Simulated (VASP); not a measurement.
A run of VASP 6.6.1 is set up as follows.

Contents of INCAR:

```
ALGO = Normal
EDIFF = 1E-6
ENCUT = 600
GGA = PE
GGA_COMPAT = F
ISIF = 2
ISMEAR = 0
LASPH = T
LCHARG = F
LREAL = F
LWAVE = F
NBANDS = 21
NELM = 120
PREC = Accurate
SIGMA = 0.1
```

The input KPOINTS:

```
k-points
0
Gamma
  12 12 2
```

File POSCAR:

```
Al6O
1.0
    2.7924087284      0.0000000000      0.0000000000
   -1.3962043642      2.4182968965      0.0000000000
    0.0000000000      0.0000000000     14.0865457128
Al O
6 1
Direct
    0.3333333333      0.6666666667      0.0701660747
    0.0000000000      0.0000000000      0.8606020420
    0.6666666667      0.3333333333      0.6997459044
    0.0000000000      0.0000000000      0.3829729150
    0.3333333333      0.6666666667      0.5419621094
    0.6666666667      0.3333333333      0.2252583995
    0.0000000000      0.0000000000      0.0002925549
```

Potentials or basis: VASP PAW PBE potentials, release 64 (Al, O).

Launch:

```bash
$ cat potpaw_PBE.64/Al/POTCAR potpaw_PBE.64/O/POTCAR > POTCAR
$ mpirun -np 1 vasp_std > vasp.out
```

Question: Estimate the band gap on the k mesh.

Answer: Zero (bands 12 and 13 overlap by 4.21 eV).

Question: Predict the pressure.

Answer: 9.9 GPa.

Question: What does it give for the largest force?

Answer: 0.011 eV/Å.

Forces in eV/Å, atoms in the order of the input:
```
Al   0.000  0.000 -0.002
Al   0.000  0.000  0.011
Al   0.000  0.000  0.000
Al   0.000  0.000 -0.002
Al   0.000  0.000  0.001
Al   0.000  0.000  0.002
O    0.000  0.000 -0.011
```

Caveat: the cell stands under pressure.

Time and hardware: the PBE single point behind this (7 atoms in its input) took 81 s of wall time on one MPI rank of Intel Xeon 8481C. The host was shared with other jobs.
